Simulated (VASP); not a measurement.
Bi2Se3: single point with PBE

Crystal: Bi2Se3.

```
Bi Se
1.0
     2.14600    1.23899   10.69488
    -2.14600    1.23899   10.69488
     0.00000   -2.47798   10.69488
Bi Se
2 3
Direct
  0.39559 0.39559 0.39559
  0.60441 0.60441 0.60441
  0.00000 0.00000 0.00000
  0.22103 0.22103 0.22103
  0.77897 0.77897 0.77897
```

This cell differs from its parent crystal: strain +0.025 along x and y, +0.025 along z.

```
Program                : VASP 6.6.1
Task                   : single point
Functional             : PBE
Potentials or basis    : VASP PAW PBE potentials, release 64 (Bi_d, Se)
Cutoff                 : 520 eV
k mesh                 : 6 × 6 × 6
Occupations            : gaussian, width 0.05 eV
Spin                   : no spin polarisation
Dipole correction      : no
Further INCAR settings : ALGO = Normal; EDIFF = 1e-06; NBANDS = 32
```

```json
{"Pressure": "-3.3 GPa", "Largest force": "0.530 eV/Å", "Band gap on the k mesh": "0.68 eV (least direct gap 0.70 eV)"}
```

Forces in eV/Å, atoms in the order of the input:
```
Bi   0.000  0.000  0.169
Bi   0.000  0.000 -0.169
Se   0.000  0.000  0.000
Se   0.000  0.000  0.530
Se   0.000  0.000 -0.530
```

Stress tensor (GPa, compression positive):
```
-3.33  0.00  0.00
 0.00 -3.33  0.00
 0.00  0.00 -3.13
```

Levels at points of the mesh, in eV from the valence-band top:
```
           k point  band 21  band 22  band 23  band 24  band 25  band 26  band 27  band 28
(0.00, 0.00, 0.00)    -1.01    -0.57    -0.57    -0.02     0.68     1.95     1.95     2.41
(0.50, 0.00, 0.00)    -1.83    -1.05    -0.66    -0.39     1.42     2.53     2.99     3.30
(0.50, 0.50, 0.00)    -1.44    -0.89    -0.74    -0.69     1.69     2.48     2.70     3.22
(0.50, 0.50, 0.50)    -0.84    -0.60    -0.60    -0.26     0.84     2.02     2.02     2.34
```

Run time: 16 min on 1 thread of AMD EPYC 9R45 96-Core Processor (Zen 5), on a shared host, peak memory 1.1 GiB.

Caveat: the cell differs from its parent crystal (strain +0.025 along x and y, +0.025 along z); the cell stands under tension; spin-orbit coupling is left out, which moves the levels of the heavy elements. A k mesh can miss the band edges.
